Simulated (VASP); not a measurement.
# Zr8Si8Te8H in VASP: single point with PBEsol

Aim: the single point of Zr8Si8Te8H with PBEsol.

Everything below comes from runs of VASP 6.6.1. Logs are shortened: lines on timing, memory, paths and dates and some standing lists are left out, and cuts for length are marked.

### 1 The cell of the first run

The cell holds a slab with vacuum, 25 atoms: a = 7.380 Å, b = 7.380 Å, c = 19.361 Å, α = 90.00°, β = 90.00°, γ = 90.00°.

### 2 Single point, PBEsol

The input, INCAR:

```
PREC     = Accurate       # precision mode
ENCUT    = 400            # plane-wave cutoff, eV
EDIFF    = 1E-6           # SCF threshold, eV
ISMEAR   = -1             # smearing method
SIGMA    = 0.15           # smearing width, eV
LREAL    = False          # projectors in reciprocal space
LASPH    = True           # aspherical terms in the spheres
NELM     = 120            # most SCF steps
ALGO     = Normal         # electronic algorithm
ISIF     = 2              # what is computed and relaxed
LWAVE    = False          # write WAVECAR
LCHARG   = False          # write CHGCAR
GGA      = PS             # functional
NBANDS   = 106            # bands
GGA_COMPAT= False        
NELMDL   = -8
```

The input, KPOINTS:

```
Automatic mesh
0
Gamma
  2 2 1
```

The input, POSCAR:

```
Zr8Si8Te8H
1.0
    7.3800000000      0.0000000000      0.0000000000
    0.0000000000      7.3800000000      0.0000000000
    0.0000000000      0.0000000000     19.3612000000
Zr Si Te H
8 8 8 1
Direct
    0.0301289973      0.2641712737      0.1612672768
    0.0564590786      0.0750524390      0.3450887858
    0.0278875339      0.7631523035      0.1617967378
    0.0558315718      0.5811392954      0.3428653183
    0.5261863144      0.2618608401      0.1608294940
    0.5718401084      0.0714315718      0.3497098837
    0.5250768293      0.7611638211      0.1600772163
    0.5578195122      0.5905807588      0.3453325207
    0.0000000000      0.0000000000      0.0516496911
    0.2500000000      0.2500000000      0.0516496911
    0.0000000000      0.5000000000      0.0516496911
    0.2500000000      0.7500000000      0.0516496911
    0.5000000000      0.0000000000      0.0516496911
    0.7500000000      0.2500000000      0.0516496911
    0.5000000000      0.5000000000      0.0516496911
    0.7500000000      0.7500000000      0.0516496911
   -0.1868197832      0.3370170732      0.4112763155
    0.2874196477      0.0169525745      0.2296277607
   -0.1740925474      0.8311800813      0.4220391298
    0.2901239837      0.5197430894      0.2298686032
    0.3113189702      0.3293349593      0.4098650910
    0.7909341463      0.0205390244      0.2286738425
    0.3093382114      0.8311867209      0.4193586141
    0.7889143631      0.5192252033      0.2305747061
    0.6370185637      0.8371948509      0.3204592174
```

Potentials or basis: VASP PAW PBE potentials, release 64 (Zr_sv, Si, Te, H).

On the command line:

```sh
> cat potpaw_PBE.64/Zr_sv/POTCAR potpaw_PBE.64/Si/POTCAR potpaw_PBE.64/Te/POTCAR potpaw_PBE.64/H/POTCAR > POTCAR
> mpirun -np 1 vasp_std > vasp.out
```

OUTCAR:

```text
PREC = Accurate
   ENCUT = 400
   EDIFF = 1E-6
   ISMEAR = -1
   LREAL = False
   LASPH = True
   NELM = 120
   ISIF = 2
   GGA = PS
   NELMDL = -8

 ion  position               nearest neighbor table
   1  0.030  0.264  0.161-  10 2.67  11 2.75  22 2.84   9 2.89  24 2.92  18 2.95  14 2.96  20 3.00
                             5 3.66   3 3.68   3 3.70   5 3.72   2 3.83
   2  0.056  0.075  0.345-  18 2.84  19 2.89  17 2.93  21 2.94  23 2.96  22 3.01   6 3.58   4 3.65
                             4 3.74   6 3.80   1 3.83
   3  0.028  0.763  0.162-  12 2.69   9 2.77  24 2.85  22 2.89  11 2.89  20 2.95  16 2.96  18 2.98
                             7 3.67   1 3.68   1 3.70   7 3.71   4 3.76
   4  0.056  0.581  0.343-  20 2.83  17 2.86  19 2.94  21 2.95  24 2.97  23 3.02   2 3.65   8 3.68
                             8 3.71   2 3.74   3 3.76
   5  0.526  0.262  0.161-  14 2.68  15 2.76  18 2.85  13 2.87  20 2.91  10 2.94  22 2.95  24 3.03
                             1 3.66   7 3.68   7 3.70   1 3.72
   6  0.572  0.071  0.350-  25 1.88  22 2.87  17 2.90  19 2.94  21 2.95  23 2.95  18 3.16   8 3.55
                             2 3.58   2 3.80   8 3.83
   7  0.525  0.761  0.160-  16 2.68  13 2.75  20 2.83  15 2.86  18 2.91  12 2.92  24 2.97  22 3.05
                             3 3.67   5 3.68   5 3.70   3 3.71   8 3.81
   8  0.558  0.591  0.345-  25 1.97  24 2.85  23 2.93  21 2.93  17 2.95  20 3.03  19 3.05   6 3.55
                             4 3.68   4 3.71   7 3.81   6 3.83
   9  0.000  0.000  0.052-  10 2.61  12 2.61  14 2.61  16 2.61   3 2.77   1 2.89
  10  0.250  0.250  0.052-   9 2.61  11 2.61  13 2.61  15 2.61   1 2.67   5 2.94
  11  0.000  0.500  0.052-  10 2.61  12 2.61  14 2.61  16 2.61   1 2.75   3 2.89
  12  0.250  0.750  0.052-   9 2.61  11 2.61  13 2.61  15 2.61   3 2.69   7 2.92
  13  0.500  0.000  0.052-  10 2.61  12 2.61  14 2.61  16 2.61   7 2.75   5 2.87
  14  0.750  0.250  0.052-   9 2.61  11 2.61  13 2.61  15 2.61   5 2.68   1 2.96
  15  0.500  0.500  0.052-  10 2.61  12 2.61  14 2.61  16 2.61   5 2.76   7 2.86
  16  0.750  0.750  0.052-   9 2.61  11 2.61  13 2.61  15 2.61   7 2.68   3 2.96
  17  0.813  0.337  0.411-   4 2.86   6 2.90   2 2.93   8 2.95  19 3.65  21 3.68
  18  0.287  0.017  0.230-   2 2.84   5 2.85   7 2.91   1 2.95   3 2.98   6 3.16  22 3.66  20 3.67
[... 7 lines left out ...]
  23  0.309  0.831  0.419-   8 2.93   6 2.95   2 2.96   4 3.02  19 3.57  21 3.68
  24  0.789  0.519  0.231-   8 2.85   3 2.85   1 2.92   4 2.97   7 2.97   5 3.03  22 3.68  20 3.68

  25  0.637  0.837  0.320-   6 1.88   8 1.97

  LATTYP: Found a simple tetragonal cell.
 ALAT       =     7.3800000000
 C/A-ratio  =     2.6234688347

  Lattice vectors:

 A1 = (   7.3800000000,   0.0000000000,   0.0000000000)
 A2 = (   0.0000000000,   7.3800000000,   0.0000000000)
 A3 = (   0.0000000000,   0.0000000000,  19.3612000000)

Analysis of symmetry for initial positions (statically):
=====================================================================
 Subroutine PRICEL returns:
 Original cell was already a primitive cell.

 Routine SETGRP: Setting up the symmetry group for a
 simple tetragonal supercell.

 Subroutine GETGRP returns: Found  1 space group operations
 (whereof  1 operations were pure point group operations)
 out of a pool of 16 trial point group operations.

The static configuration has the point symmetry C_1 .

Analysis of symmetry for dynamics (positions and initial velocities):
=====================================================================
 Subroutine PRICEL returns:
 Original cell was already a primitive cell.

 Routine SETGRP: Setting up the symmetry group for a
 simple tetragonal supercell.

 Subroutine GETGRP returns: Found  1 space group operations
 (whereof  1 operations were pure point group operations)
 out of a pool of 16 trial point group operations.

The dynamic configuration has the point symmetry C_1 .

 Subroutine INISYM returns: Found  1 space group operations
 (whereof  1 operations are pure point group operations),
 and found     1 'primitive' translations

----------------------------------------------------------------------------------------

                                     Primitive cell

  volume of cell :    1054.4961

  direct lattice vectors                    reciprocal lattice vectors
     7.380000000  0.000000000  0.000000000     0.135501355  0.000000000  0.000000000
     0.000000000  7.380000000  0.000000000     0.000000000  0.135501355  0.000000000
     0.000000000  0.000000000 19.361200000     0.000000000  0.000000000  0.051649691

  length of vectors
     7.380000000  7.380000000 19.361200000     0.135501355  0.135501355  0.051649691

  position of ions in fractional coordinates (direct lattice)
     0.030128997  0.264171274  0.161267277
     0.056459079  0.075052439  0.345088786
[... 57 lines left out ...]
 Grid dimensions read from file:
 generate k-points for:    2    2    1

 Generating k-lattice:

  Cartesian coordinates                     Fractional coordinates (reciprocal lattice)
     0.067750678  0.000000000  0.000000000     0.500000000  0.000000000  0.000000000
     0.000000000  0.067750678  0.000000000     0.000000000  0.500000000  0.000000000
     0.000000000  0.000000000  0.051649691     0.000000000  0.000000000  1.000000000

  Length of vectors
     0.067750678  0.067750678  0.051649691

  Shift w.r.t. Gamma in fractional coordinates (k-lattice)
     0.000000000  0.000000000  0.000000000

 Subroutine IBZKPT returns following result:
 ===========================================

 Found      4 irreducible k-points:

 Following reciprocal coordinates:
            Coordinates               Weight
  0.000000  0.000000  0.000000      1.000000
  0.500000  0.000000  0.000000      1.000000
  0.000000  0.500000  0.000000      1.000000
  0.500000  0.500000  0.000000      1.000000
   k-points           NKPTS =      4   k-points in BZ     NKDIM =      4   number of bands    NBANDS=    106
   number of dos      NEDOS =    301   number of ions     NIONS =     25
   total plane-waves  NPLWV = 290304
   dimension x,y,z NGX =    48 NGY =   48 NGZ =  126
   dimension x,y,z NGXF=    96 NGYF=   96 NGZF=  252
   ions per type =               8   8   8   1
   NGX,Y,Z   is equivalent  to a cutoff of  10.81, 10.81, 10.82 a.u.
   NGXF,Y,Z  is equivalent  to a cutoff of  21.63, 21.63, 21.64 a.u.
 SYSTEM =  unknown system
   PREC   = accura    normal or accurate (medium, high low for compatibility)
   ISTART =      0    job   : 0-new  1-cont  2-samecut
   ICHARG =      2    charge: 1-file 2-atom 10-const
   ISPIN  =      1    spin polarized calculation?
   LNONCOLLINEAR =      F non collinear calculations
   LSORBIT =      F    spin-orbit coupling
   LASPH  =      T    aspherical Exc in radial PAW
   ENCUT  =  400.0 eV  29.40 Ry    5.42 a.u.  12.03 12.03 31.57*2*pi/ulx,y,z
   NELM   =    120;   NELMIN=  2; NELMDL= -8     # of ELM steps
   EDIFF  = 0.1E-05   stopping-criterion for ELM
   LREAL  =      F    real-space projection
   EDIFFG = 0.1E-04   stopping-criterion for IOM
   NSW    =      0    number of steps for IOM
   IBRION =     -1    ionic relax: 0-MD 1-quasi-New 2-CG
   NFREE  =      0    steps in history (QN), initial steepest desc. (CG)
   ISIF   =      2    stress and relaxation
   ISYM   =      2    0-nonsym 1-usesym 2-fastsym
   POTIM  = 0.5000    time-step for ionic-motion
   TEBEG  =    0.0;   TEEND  =   0.0 temperature during run
   PSTRESS=    0.0 pullay stress
   NELECT =     177.0000    total number of electrons
   NUPDOWN=      -1.0000    fix difference up-down
   EMIN   =  10.00;   EMAX   =-10.00  energy-range for DOS
   EFERMI =   0.00;   METHOD = LEGACY
   ISMEAR =    -1;   SIGMA  =   0.15  broadening in eV -4-tet -1-fermi 0-gaus
   EFERMI_NEDOS =   21; number of points for ismear=-14 and -15
   IALGO  =     38    algorithm
   IMIX   =      4    mixing-type and parameters
     AMIX     =   0.40;   BMIX     =  1.00
     AMIX_MAG =   1.60;   BMIX_MAG =  1.00
  volume/ion in A,a.u.               =      42.18       284.64
  Fermi-wavevector in a.u.,A,eV,Ry     =   0.903062  1.706540 11.095838  0.815521
  Thomas-Fermi vector in A             =   2.026342
   LORBIT       =      0    0 simple, 1 ext, 2 COOP (PROOUT), +10 PAW based schemes
   GGA     = PS    functional components
   LHFCALC =     F    Hartree Fock is set to
   AEXX    =    0.0000 exact exchange contribution
   IVDW    =     0    specifies the selected vdW correction
   LEPSILON=     F    determine dielectric tensor
   LRPA    =     F    only Hartree local field effects (RPA)
 non-spin polarized calculation
  energy-cutoff  :      400.00
  volume of cell :     1054.50
 maximum number of plane-waves:     19200
   NGX = 25   NGY = 25   NGZ = 63

 number of electron     177.0000006 magnetization

 Free energy of the ion-electron system (eV)
  ---------------------------------------------------
  ext. energy  EPLUGINS =         0.00000000
  ---------------------------------------------------
  free energy    TOTEN  =      -160.40209423 eV

  energy without entropy =     -159.35360180  energy(sigma->0) =     -159.87784801

 E-fermi :   1.9397     XC(G=0):  -6.0809

 val. band max:        1.9297955029   @ k =   0.5000   0.5000   0.0000
 cond. band min:       1.9545194666   @ k =   0.5000   0.0000   0.0000
 fundamental gap:      0.0247239637
 Fermi energy:         1.9397278832

 k-point     1 :       0.0000    0.0000    0.0000
  band No.  band energies     occupation
      1     -47.4954      2.00000
      2     -47.4798      2.00000
      3     -47.4601      2.00000
      4     -47.4514      2.00000
      5     -46.8512      2.00000
      6     -46.8114      2.00000
[... 401 lines left out ...]
     99       3.0920      0.00092
    100       3.1405      0.00067
 [bands above 100 left out]

------------------------ aborting loop because EDIFF is reached ----------------------------------------

  FORCE on cell =-STRESS in cart. coord.  units (eV):
  Direction    XX          YY          ZZ          XY          YZ          ZX
  --------------------------------------------------------------------------------------
  -------------------------------------------------------------------------------------
  Total      -12.6028384    -11.0885986     -3.8270461     -0.2457294     -7.7994262    -13.7491826
  in kB      -19.1484646    -16.8477632     -5.8147263     -0.3733556    -11.8502699    -20.8901937
  external PRESSURE =     -13.9369847 kB  Pullay stress =       0.0000000 kB

 VOLUME and BASIS-vectors are now :
 -----------------------------------------------------------------------------
  energy-cutoff  :      400.00
  volume of cell :     1054.50
      direct lattice vectors                 reciprocal lattice vectors
     7.380000000  0.000000000  0.000000000     0.135501355  0.000000000  0.000000000
     0.000000000  7.380000000  0.000000000     0.000000000  0.135501355  0.000000000
     0.000000000  0.000000000 19.361200000     0.000000000  0.000000000  0.051649691

 POSITION                                       TOTAL-FORCE (eV/Angst)
 -----------------------------------------------------------------------------------
      0.22235      1.94958      3.12233        -0.155809     -0.079915      0.205038
      0.41667      0.55389      6.68133        -0.220838     -0.118712      0.012764
      0.20581      5.63206      3.13258        -0.031627     -0.004315      0.052168
      0.41204      4.28881      6.63828        -0.047313     -0.043673      0.210979
      3.88326      1.93253      3.11385         0.036489      0.024549      0.195275
      4.22018      0.52716      6.77080        -0.653528     -0.011090     -0.282126
[... 17 lines left out ...]
      5.82219      3.83188      4.46420        -0.185870     -0.051247     -0.172446
      4.70120      6.17850      6.20447        -0.626974     -0.514100     -0.575119
 -----------------------------------------------------------------------------------
    total drift:                               -0.000235     -0.000377     -0.002060

  FREE ENERGIE OF THE ION-ELECTRON SYSTEM (eV)
  ---------------------------------------------------
  free  energy   TOTEN  =      -160.4020942296 eV

  energy  without entropy=     -159.3536017982  energy(sigma->0) =     -159.87784801
```

Run time: 30 min. Hardware: 1 thread of Intel Xeon 8259CL, shared host; peak memory 0.78 GiB.

Results:

| Quantity | Value |
| --- | --- |
| Free energy | -160.4021 eV |
| Largest force | 0.994 eV/Å |
| Band gap on the k mesh | zero (an odd number of electrons rules out a gap without spin polarisation) |

Forces in eV/Å, atoms in the order of the input:
```
Zr  -0.156 -0.080  0.205
Zr  -0.221 -0.119  0.013
Zr  -0.032 -0.004  0.052
Zr  -0.047 -0.044  0.211
Zr   0.036  0.025  0.195
Zr  -0.654 -0.011 -0.282
Zr   0.092  0.040 -0.010
Zr  -0.070 -0.167  0.129
Si   0.088  0.271  0.196
Si   0.577  0.040 -0.090
Si   0.091  0.321  0.176
Si   0.461  0.041 -0.026
Si   0.085  0.287  0.127
Si   0.572  0.036 -0.066
Si   0.093  0.233  0.147
Si   0.584  0.026 -0.090
Te  -0.184 -0.218  0.060
Te  -0.013  0.066  0.119
Te  -0.015 -0.123  0.036
Te  -0.120 -0.086 -0.085
Te  -0.164 -0.071 -0.015
Te  -0.091  0.202  0.015
Te  -0.102 -0.098 -0.271
Te  -0.186 -0.051 -0.172
H   -0.627 -0.514 -0.575
```

Levels at points of the mesh, in eV from the Fermi level:
| k point | band 85 | band 86 | band 87 | band 88 | band 89 | band 90 | band 91 | band 92 | band 93 | band 94 |
| --- | --- | --- | --- | --- | --- | --- | --- | --- | --- | --- |
| (0.00, 0.00, 0.00) | -0.33 | -0.29 | -0.27 | -0.17 | -0.11 | 0.23 | 0.25 | 0.44 | 0.55 | 0.75 |
| (0.50, 0.00, 0.00) | -0.57 | -0.49 | -0.47 | -0.30 | -0.13 | 0.01 | 0.35 | 0.48 | 0.61 | 0.68 |
| (0.00, 0.50, 0.00) | -0.58 | -0.55 | -0.51 | -0.37 | -0.23 | -0.18 | 0.17 | 0.50 | 0.67 | 0.83 |
| (0.50, 0.50, 0.00) | -0.13 | -0.06 | -0.04 | -0.01 | 0.05 | 0.43 | 0.47 | 0.54 | 0.67 | 0.68 |

Caveat: the k points lie up to 0.43 Å⁻¹ apart, too coarse for converged energies and pressures of a metal; there is no dipole correction, which matters where the two faces differ; the PAW data sets were made with another functional, which shifts forces and pressure a little; spin-orbit coupling is left out, which moves the levels of the heavy elements; an odd number of electrons without spin polarisation forces a metal; a magnetic or distorted state may lie lower.

The gap in the log of VASP goes by the Fermi energy; the results here count the filled bands.